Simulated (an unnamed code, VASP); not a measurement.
## One calculation of MgSe, two programs

INCAR

```
SYSTEM = MgSe
PREC = Accurate ; ENCUT = 600
EDIFF = 1E-6 ; ISMEAR = 0
SIGMA = 0.01 ; LREAL = .False.
LASPH = .True. ; NELM = 120
ALGO = Normal ; ISIF = 2
LWAVE = .False. ; LCHARG = .False.
NBANDS = 11 ; GGA_COMPAT = .False.
```

Contents of KPOINTS:

```
Automatic mesh
0
Gamma
  6 6 6
  0 0 0
```

POSCAR

```
MgSe
1.0
    0.0000000000      2.9064104941      2.9064104941
    2.9064104941      0.0000000000      2.9064104941
    2.9064104941      2.9064104941      0.0000000000
Mg Se
1 1
Direct
    0.0000000000      0.0000000000      0.0000000000
    0.2500000000      0.2500000000      0.2500000000
```

Input for the unnamed code:

```yaml
crystal:
  lattice:
    - [0.0, 2.9064104941, 2.9064104941]
    - [2.9064104941, 0.0, 2.9064104941]
    - [2.9064104941, 2.9064104941, 0.0]
  atoms:
    - { symbol: Mg, position: [0.0, 0.0, 0.0] }
    - { symbol: Se, position: [0.25, 0.25, 0.25] }
basis:
  ecutwfc: 420
kpoints:
  mp_grid: { grid: [6, 6, 6] }
  band_path:
    path:
      - [0.0, 0.0, 0.0]
      - [0.0, 0.0, 0.0]
      - [0.0, 0.0, 0.0]
      - [0.0, 0.0, 0.0]
      - [0.0, 0.0, 0.0]
      - [0.0, 0.0, 0.0]
      - [0.0, 0.0, 0.0]
      - [0.0, 0.0, 0.0]
      - [0.0, 0.0, 0.0]
      - [0.0, 0.0, 0.0]
      - [0.0, 0.0, 0.0]
      - [0.0, 0.0, 0.0]
      - [0.0, 0.0, 0.0]
      - [0.0, 0.0, 0.0]
      - [0.0, 0.0, 0.0]
      - [0.0, 0.0, 0.0]
      - [0.0, 0.0, 0.0]
      - [0.0, 0.0, 0.0]
      - [0.0, 0.0, 0.0]
      - [0.0, 0.0, 0.0]
      - [0.0, 0.0, 0.0]
      - [0.0, 0.0, 0.0]
      - [0.0, 0.0, 0.0]
      - [0.0, 0.0, 0.0]
      - [0.0, 0.0, 0.0]
      - [0.0, 0.0, 0.0]
      - [0.3, 0.3, 0.0]
      - [0.3166666667, 0.3166666667, 0.0]
      - [0.3333333333, 0.3333333333, 0.0]
      - [0.35, 0.35, 0.0]
      - [0.3666666667, 0.3666666667, 0.0]
      - [0.3833333333, 0.3833333333, 0.0]
      - [0.4, 0.4, 0.0]
      - [0.4166666667, 0.4166666667, 0.0]
      - [0.4333333333, 0.4333333333, 0.0]
      - [0.45, 0.45, 0.0]
      - [0.4666666667, 0.4666666667, 0.0]
      - [0.4833333333, 0.4833333333, 0.0]
      - [0.5, 0.5, 0.0]
      - [0.5, 0.5, 0.5]
      - [0.5, 0.5, 0.5]
      - [0.5, 0.5, 0.5]
      - [0.5, 0.5, 0.5]
      - [0.5, 0.5, 0.5]
      - [0.5, 0.5, 0.5]
      - [0.5, 0.5, 0.5]
      - [0.5, 0.5, 0.5]
      - [0.5, 0.5, 0.5]
      - [0.5, 0.5, 0.5]
      - [0.5, 0.5, 0.5]
      - [0.5, 0.5, 0.5]
      - [0.5, 0.5, 0.5]
    npoints: 1
hamiltonian:
  xc: lda
  pseudopotentials: { kind: paw, paw: { folder: soft_1 } }
scf:
  occupations: { method: fixed }
  n_extra_bands: 5
output:
  eigenvalues: true
```

Alike in both runs: task single point; functional LDA; k mesh 6 × 6 × 6; no spin polarisation.

|  | VASP | unnamed code |
| --- | --- | --- |
| version | VASP 6.6.1 | unnamed code |
| potentials or method | VASP PAW LDA potentials, release 64 (Mg, Se), cutoff 600 eV | scalar-relativistic, plane waves, PAW |
| occupations | gaussian, width 0.01 eV | fixed |
| valence electrons in the cell | 8 | 26 |

|  | VASP | unnamed code | unnamed code less VASP |
| --- | --- | --- | --- |
| gap on the k mesh at the Fermi level (eV) | 2.70 | 2.68 | -0.019 |
| least direct gap on the mesh (eV) | 2.70 | 2.68 | -0.019 |

The unnamed code warns that its potentials were made for another functional, while VASP's fit it. LDA's correlation is that of Perdew and Zunger in VASP and of Perdew and Wang (1992) in the unnamed code. VASP's potentials hold 8 valence electrons a cell and the unnamed code's 26, so a difference there can come from the potentials and not from the codes.

Time and hardware:

|  | unnamed code | VASP |
| --- | --- | --- |
| wall time | 1 s | not given |
| run on | 4 threads | 1 core |
| processor | Intel Xeon Platinum 8488C (Sapphire Rapids) | AMD EPYC 7R43 (Zen 3) |
| launch command | `dft run input.yaml --threads 4 --pin off --max-ram 10240MiB --backend cpu --events-out ev --progress --plain --runs-dir out` | `mpirun -np 1 vasp_std > vasp.out` |

Each run was timed once on a host shared with other jobs, which can slow it. A run may also have computed things that aren't shown. The unnamed code was a development build.
